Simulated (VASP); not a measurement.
# Tb3Si2F (P6/mmm) in VASP: single point with PBE

Aim: the single point of Tb3Si2F with PBE.

All numbers are computed with VASP 6.6.1; they aren't measurements. Logs are shortened: lines on timing, memory, paths and dates and some standing lists are left out, and cuts for length are marked.

**1. The cell of the first run**

The structure is hexagonal, space group P6/mmm (No. 191). Conventional cell: a = 5.024 Å, b = 5.024 Å, c = 5.290 Å, α = 90.00°, β = 90.00°, γ = 120.00°. Within 3.3 Å of Tb (site symmetry mmm) lie 4 Tb at 2.51 Å and 4 Si at 2.75 Å. Si (site symmetry 6mm) has 1 F at 1.52 Å within 2.0 Å. Within 2.0 Å of F (site symmetry 6/mmm) lie 2 Si at 1.52 Å.

The cell was generated, and may not be a known phase.

**2. Single point, PBE**

INCAR

```
SYSTEM = Tb3Si2F
ALGO     = All            ! electronic algorithm
EDIFF    = 1E-6           ! SCF threshold, eV
ENCUT    = 800            ! plane-wave cutoff, eV
GGA      = PE             ! functional
GGA_COMPAT= .FALSE.      
ISEARCH  = 1            
ISIF     = 2              ! what is computed and relaxed
ISMEAR   = 0              ! smearing method
KPAR     = 4            
LASPH    = .TRUE.         ! aspherical terms in the spheres
LCHARG   = .FALSE.        ! write CHGCAR
LMAXMIX  = 6              ! l up to which the mixer works
LREAL    = .FALSE.        ! projectors in reciprocal space
LWAVE    = .FALSE.        ! write WAVECAR
NBANDS   = 45             ! bands
NELM     = 300            ! most SCF steps
PREC     = Accurate       ! precision mode
SIGMA    = 0.1            ! smearing width, eV
```

KPOINTS

```
k-points
0
G
  6 6 4
  0 0 0
```

POSCAR

```
Tb3Si2F
1.0
    5.0237580700      0.0000000000      0.0000000000
   -2.5118790300      4.3507021100      0.0000000000
    0.0000000000      0.0000000000      5.2903737300
Tb Si F
3 2 1
Direct
    0.5000000000      0.0000000000      0.5000000000
    0.0000000000      0.5000000000      0.5000000000
    0.5000000000      0.5000000000      0.5000000000
    0.0000000000      0.0000000000      0.7128164500
    0.0000000000      0.0000000000      0.2871835500
    0.0000000000      0.0000000000      0.0000000000
```

Potentials or basis: VASP PAW PBE potentials, release 64 (Tb, Si, F).

Command:

```bash
$ cat potpaw_PBE.64/Tb/POTCAR potpaw_PBE.64/Si/POTCAR potpaw_PBE.64/F/POTCAR > POTCAR
$ mpirun -np 4 vasp_std > vasp.out
```

OUTCAR:

```text
SYSTEM = Tb3Si2F
   EDIFF = 1E-6
   ENCUT = 800
   GGA = PE
   ISIF = 2
   ISMEAR = 0
   LASPH = .TRUE.
   LREAL = .FALSE.
   NELM = 300
   PREC = Accurate

 ion  position               nearest neighbor table
   1  0.500  0.000  0.500-   3 2.51   3 2.51   2 2.51   2 2.51   4 2.75   4 2.75   5 2.75   5 2.75

   2  0.000  0.500  0.500-   3 2.51   3 2.51   1 2.51   1 2.51   4 2.75   5 2.75   4 2.75   5 2.75

   3  0.500  0.500  0.500-   1 2.51   1 2.51   2 2.51   2 2.51   4 2.75   5 2.75   4 2.75   5 2.75

   4  0.000  0.000  0.713-   6 1.52   5 2.25   2 2.75   2 2.75   1 2.75   1 2.75   3 2.75   3 2.75
                             5 3.04
   5  0.000  0.000  0.287-   6 1.52   4 2.25   2 2.75   2 2.75   1 2.75   1 2.75   3 2.75   3 2.75
                             4 3.04
   6  0.000  0.000  0.000-   4 1.52   5 1.52

  LATTYP: Found a hexagonal cell.
 ALAT       =     5.0237580700
 C/A-ratio  =     1.0530709593

  Lattice vectors:

 A1 = (   5.0237580700,   0.0000000000,   0.0000000000)
 A2 = (  -2.5118790300,   4.3507021100,   0.0000000000)
 A3 = (   0.0000000000,   0.0000000000,   5.2903737300)

Analysis of symmetry for initial positions (statically):
=====================================================================
 Subroutine PRICEL returns:
 Original cell was already a primitive cell.

 Routine SETGRP: Setting up the symmetry group for a
 hexagonal supercell.

 Subroutine GETGRP returns: Found 24 space group operations
 (whereof 24 operations were pure point group operations)
 out of a pool of 24 trial point group operations.

The static configuration has the point symmetry D_6h.

Analysis of symmetry for dynamics (positions and initial velocities):
=====================================================================
 Subroutine PRICEL returns:
 Original cell was already a primitive cell.

 Routine SETGRP: Setting up the symmetry group for a
 hexagonal supercell.

 Subroutine GETGRP returns: Found 24 space group operations
 (whereof 24 operations were pure point group operations)
 out of a pool of 24 trial point group operations.

The dynamic configuration has the point symmetry D_6h.

 Subroutine INISYM returns: Found 24 space group operations
 (whereof 24 operations are pure point group operations),
 and found     1 'primitive' translations

----------------------------------------------------------------------------------------

                                     Primitive cell

  volume of cell :     115.6310

  direct lattice vectors                    reciprocal lattice vectors
     5.023758070  0.000000000  0.000000000     0.199054171  0.114923979  0.000000000
    -2.511879030  4.350702110  0.000000000     0.000000000  0.229847959  0.000000000
     0.000000000  0.000000000  5.290373730     0.000000000  0.000000000  0.189022563

  length of vectors
     5.023758070  5.023758067  5.290373730     0.229847959  0.229847959  0.189022563

  position of ions in fractional coordinates (direct lattice)
     0.500000000  0.000000000  0.500000000
     0.000000000  0.500000000  0.500000000
     0.500000000  0.500000000  0.500000000
     0.000000000  0.000000000  0.712816450
     0.000000000  0.000000000  0.287183550
     0.000000000  0.000000000  0.000000000

  ion indices of the primitive-cell ions
   primitive index   ion index
                 1           1
                 2           2
                 3           3
                 4           4
                 5           5
                 6           6

----------------------------------------------------------------------------------------

 KPOINTS: k-points

Automatic generation of k-mesh.
 Grid dimensions read from file:
 generate k-points for:    6    6    4

 Generating k-lattice:

  Cartesian coordinates                     Fractional coordinates (reciprocal lattice)
     0.033175695  0.019153997  0.000000000     0.166666667  0.000000000  0.000000000
     0.000000000  0.038307993  0.000000000     0.000000000  0.166666667  0.000000000
     0.000000000  0.000000000  0.047255641     0.000000000  0.000000000  0.250000000

  Length of vectors
     0.038307993  0.038307993  0.047255641

  Shift w.r.t. Gamma in fractional coordinates (k-lattice)
     0.000000000  0.000000000  0.000000000

 Subroutine IBZKPT returns following result:
 ===========================================

 Found     21 irreducible k-points:

 Following reciprocal coordinates:
            Coordinates               Weight
  0.000000  0.000000  0.000000      1.000000
  0.166667  0.000000  0.000000      6.000000
  0.333333  0.000000  0.000000      6.000000
  0.500000  0.000000  0.000000      3.000000
  0.166667  0.166667  0.000000      6.000000
  0.333333  0.166667  0.000000     12.000000
[... 13 lines left out ...]
  0.333333  0.166667  0.500000     12.000000
  0.333333  0.333333  0.500000      2.000000
   k-points           NKPTS =     21   k-points in BZ     NKDIM =     21   number of bands    NBANDS=     45
   number of dos      NEDOS =    301   number of ions     NIONS =      6
   total plane-waves  NPLWV = 115200
   dimension x,y,z NGX =    48 NGY =   48 NGZ =   50
   dimension x,y,z NGXF=    96 NGYF=   96 NGZF=  100
   ions per type =               3   2   1
   NGX,Y,Z   is equivalent  to a cutoff of  15.88, 15.88, 15.71 a.u.
   NGXF,Y,Z  is equivalent  to a cutoff of  31.77, 31.77, 31.42 a.u.
 SYSTEM =  Tb3Si2F
   PREC   = accura    normal or accurate (medium, high low for compatibility)
   ISTART =      0    job   : 0-new  1-cont  2-samecut
   ICHARG =      2    charge: 1-file 2-atom 10-const
   ISPIN  =      1    spin polarized calculation?
   LNONCOLLINEAR =      F non collinear calculations
   LSORBIT =      F    spin-orbit coupling
   LASPH  =      T    aspherical Exc in radial PAW
   ENCUT  =  800.0 eV  58.80 Ry    7.67 a.u.  11.59 11.59 12.20*2*pi/ulx,y,z
   NELM   =    300;   NELMIN=  2; NELMDL= -5     # of ELM steps
   EDIFF  = 0.1E-05   stopping-criterion for ELM
   LREAL  =      F    real-space projection
   EDIFFG = 0.1E-04   stopping-criterion for IOM
   NSW    =      0    number of steps for IOM
   IBRION =     -1    ionic relax: 0-MD 1-quasi-New 2-CG
   NFREE  =      0    steps in history (QN), initial steepest desc. (CG)
   ISIF   =      2    stress and relaxation
   ISYM   =      2    0-nonsym 1-usesym 2-fastsym
   POTIM  = 0.5000    time-step for ionic-motion
   TEBEG  =    0.0;   TEEND  =   0.0 temperature during run
   PSTRESS=    0.0 pullay stress
   NELECT =      72.0000    total number of electrons
   NUPDOWN=      -1.0000    fix difference up-down
   EMIN   =  10.00;   EMAX   =-10.00  energy-range for DOS
   EFERMI =   0.00;   METHOD = LEGACY
   ISMEAR =     0;   SIGMA  =   0.10  broadening in eV -4-tet -1-fermi 0-gaus
   EFERMI_NEDOS =   21; number of points for ismear=-14 and -15
   IALGO  =     58    algorithm
   IMIX   =      4    mixing-type and parameters
     AMIX     =   0.40;   BMIX     =  1.00
     AMIX_MAG =   1.60;   BMIX_MAG =  1.00
  volume/ion in A,a.u.               =      19.27       130.05
  Fermi-wavevector in a.u.,A,eV,Ry     =   1.397958  2.641758 26.589691  1.954287
  Thomas-Fermi vector in A             =   2.521163
   LORBIT       =      0    0 simple, 1 ext, 2 COOP (PROOUT), +10 PAW based schemes
   GGA     = PE    functional components
   LHFCALC =     F    Hartree Fock is set to
   AEXX    =    0.0000 exact exchange contribution
   IVDW    =     0    specifies the selected vdW correction
   LEPSILON=     F    determine dielectric tensor
   LRPA    =     F    only Hartree local field effects (RPA)
 non-spin polarized calculation
 Gauss-broadening in eV      SIGMA  =   0.10
  energy-cutoff  :      800.00
  volume of cell :      115.63
 maximum number of plane-waves:      5960
 NGX is ok and might be reduce to    48
   NGX = 23   NGY = 23   NGZ = 25

 number of electron      71.9999984 magnetization

 Free energy of the ion-electron system (eV)
  ---------------------------------------------------
  ext. energy  EPLUGINS =         0.00000000
  ---------------------------------------------------
  free energy    TOTEN  =       -22.12208971 eV

  energy without entropy =      -21.91685266  energy(sigma->0) =      -22.01947119

 E-fermi :   4.4512     XC(G=0): -10.3857

 val. band max:        4.4474715196   @ k =   0.1667   0.1667   0.5000
 cond. band min:       4.4514717329   @ k =   0.3333   0.1667   0.2500
 fundamental gap:      0.0040002133
 Fermi energy:         4.4512316322

 k-point     1 :       0.0000    0.0000    0.0000
  band No.  band energies     occupation
      1     -39.6111      2.00000
      2     -38.1528      2.00000
      3     -38.1528      2.00000
      4     -26.2384      2.00000
      5     -20.3845      2.00000
      6     -17.9372      2.00000
[... 37 lines left out ...]
     44       4.7998      0.00000
     45       4.8154      0.00000

 k-point     2 :       0.1667    0.0000    0.0000
  band No.  band energies     occupation
      1     -39.5360      2.00000
      2     -38.2535      2.00000
      3     -38.1550      2.00000
      4     -26.2385      2.00000
      5     -20.0869      2.00000
      6     -17.9078      2.00000
[... 37 lines left out ...]
     44       4.9098      0.00000
     45       4.9156      0.00000

 k-point     3 :       0.3333    0.0000    0.0000
  band No.  band energies     occupation
      1     -39.3364      2.00000
      2     -38.5037      2.00000
      3     -38.1596      2.00000
      4     -26.2386      2.00000
      5     -19.4048      2.00000
      6     -17.6630      2.00000
[... 37 lines left out ...]
     44       5.0975      0.00000
     45       5.3268      0.00000

 k-point     4 :       0.5000    0.0000    0.0000
  band No.  band energies     occupation
      1     -39.1691      2.00000
      2     -38.6959      2.00000
      3     -38.1619      2.00000
      4     -26.2387      2.00000
      5     -19.0481      2.00000
      6     -16.7364      2.00000
[... 757 lines left out ...]
     44       4.9911      0.00000
     45       5.1417      0.00000

 k-point    20 :       0.3333    0.1667    0.5000
  band No.  band energies     occupation
      1     -39.1706      2.00000
      2     -38.6923      2.00000
      3     -38.1639      2.00000
      4     -26.2364      2.00000
      5     -18.8715      2.00000
      6     -17.5663      2.00000
[... 37 lines left out ...]
     44       5.3698      0.00000
     45       5.9508      0.00000

 k-point    21 :       0.3333    0.3333    0.5000
  band No.  band energies     occupation
      1     -38.9367      2.00000
      2     -38.9367      2.00000
      3     -38.1671      2.00000
      4     -26.2363      2.00000
      5     -17.9775      2.00000
      6     -17.9775      2.00000
[... 37 lines left out ...]
     44       6.1817      0.00000
     45       6.1818      0.00000

------------------------ aborting loop because EDIFF is reached ----------------------------------------

  FORCE on cell =-STRESS in cart. coord.  units (eV):
  Direction    XX          YY          ZZ          XY          YZ          ZX
  --------------------------------------------------------------------------------------
  -------------------------------------------------------------------------------------
  Total       18.3928632     18.3928632     35.0834409      0.0000000      0.0000000     -0.0000000
  in kB      254.8505085    254.8505084    486.1142425      0.0000003      0.0000000     -0.0000000
  external PRESSURE =     331.9384198 kB  Pullay stress =       0.0000000 kB

 VOLUME and BASIS-vectors are now :
 -----------------------------------------------------------------------------
  energy-cutoff  :      800.00
  volume of cell :      115.63
      direct lattice vectors                 reciprocal lattice vectors
     5.023758070  0.000000000  0.000000000     0.199054171  0.114923979  0.000000000
    -2.511879030  4.350702110  0.000000000     0.000000000  0.229847959  0.000000000
     0.000000000  0.000000000  5.290373730     0.000000000  0.000000000  0.189022563

 POSITION                                       TOTAL-FORCE (eV/Angst)
 -----------------------------------------------------------------------------------
      2.51188      0.00000      2.64519         0.000000     -0.000000      0.000000
     -1.25594      2.17535      2.64519         0.000000     -0.000000      0.000000
      1.25594      2.17535      2.64519         0.000000     -0.000000      0.000000
      0.00000      0.00000      3.77107         0.000000      0.000000     -5.943031
      0.00000      0.00000      1.51931        -0.000000      0.000000      5.943031
      0.00000      0.00000      0.00000         0.000000     -0.000000      0.000000
 -----------------------------------------------------------------------------------
    total drift:                                0.000000     -0.000000     -0.000000

  FREE ENERGIE OF THE ION-ELECTRON SYSTEM (eV)
  ---------------------------------------------------
  free  energy   TOTEN  =       -22.1220897103 eV

  energy  without entropy=      -21.9168515847  energy(sigma->0) =      -22.01947065
```

Run time: 13 min. Hardware: 4 MPI ranks of Intel Xeon Platinum 8375C at 2.90GHz (Ice Lake), shared host; peak memory 0.63 GiB.

What came out:

| Property | Result |
| --- | --- |
| Free energy | -22.1221 eV |
| Pressure | 33.2 GPa |
| Largest force | 5.943 eV/Å |
| Band gap on the k mesh | zero (bands 36 and 37 overlap by 0.17 eV) |

Forces on the atoms (eV/Å):
```
Tb   0.000  0.000  0.000
Tb   0.000  0.000  0.000
Tb   0.000  0.000  0.000
Si   0.000  0.000 -5.943
Si   0.000  0.000  5.943
F    0.000  0.000  0.000
```

Levels at points of the mesh, in eV from the Fermi level:
| k point | band 32 | band 33 | band 34 | band 35 | band 36 | band 37 | band 38 | band 39 | band 40 | band 41 |
| --- | --- | --- | --- | --- | --- | --- | --- | --- | --- | --- |
| (0.00, 0.00, 0.00) | -0.31 | 0.01 | 0.01 | 0.04 | 0.04 | 0.05 | 0.17 | 0.17 | 0.21 | 0.21 |
| (0.50, 0.00, 0.00) | -0.32 | -0.19 | -0.19 | -0.05 | -0.05 | 0.01 | 0.08 | 0.14 | 0.23 | 0.31 |
| (0.00, 0.00, 0.50) | -0.26 | 0.03 | 0.03 | 0.05 | 0.07 | 0.07 | 0.07 | 0.15 | 0.15 | 0.19 |
| (0.50, 0.00, 0.50) | -0.27 | -0.19 | -0.19 | -0.15 | -0.04 | 0.01 | 0.03 | 0.14 | 0.22 | 0.31 |

Caveat: the stress differs along the axes, from 25 to 49 GPa; spin-orbit coupling is left out, which moves the levels of the heavy elements; the run has no spin polarisation; semilocal functionals describe open f shells poorly, which spoils levels, moments and volumes; forces of over 1 eV/Å act on the atoms, so gaps and moduli don't describe the material at rest. Spin polarisation is off, so any magnetic state and its effect on volume and gap are missing.
